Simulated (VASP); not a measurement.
Runs of VASP 6.6.1 on Ag. The structure is that of space group Pm-3m (No. 221), or close to it. The cells are those of the table. 

```tsv
task	cell	gap on the mesh (eV)	pressure (GPa)
electric field gradients	a = 2.805 Å, 1 atom	none	(a)
single point	a = 2.751 Å, 1 atom	none	-0.1
electric field gradients	a = 2.696 Å, 1 atom	none	4.7
electric field gradients	a = 2.751 Å, 1 atom	none	-0.1
```

Alike in all rows: level PBE; potentials or basis VASP PAW PBE potentials, release 64 (Ag); no spin polarisation; k mesh 12 × 12 × 12; cutoff (eV) 520; smearing fermi-dirac 0.05 eV.

Question: Fill in the values left out.

Answer: (a) -3.3.

A k mesh can miss the band edges, and the runs leave out spin-orbit coupling on Ag.

A gap of «none» marks levels without a gap at the run's occupations.

Cost: 4 timed runs behind this took 7.9 to 10 s of wall time each, on one MPI rank of Intel Xeon 6975P-C (Granite Rapids). For example: PBE single point, 7.9 s. Launch command: `mpirun -np 1 vasp_std > vasp.out`. The hosts were shared with other jobs.
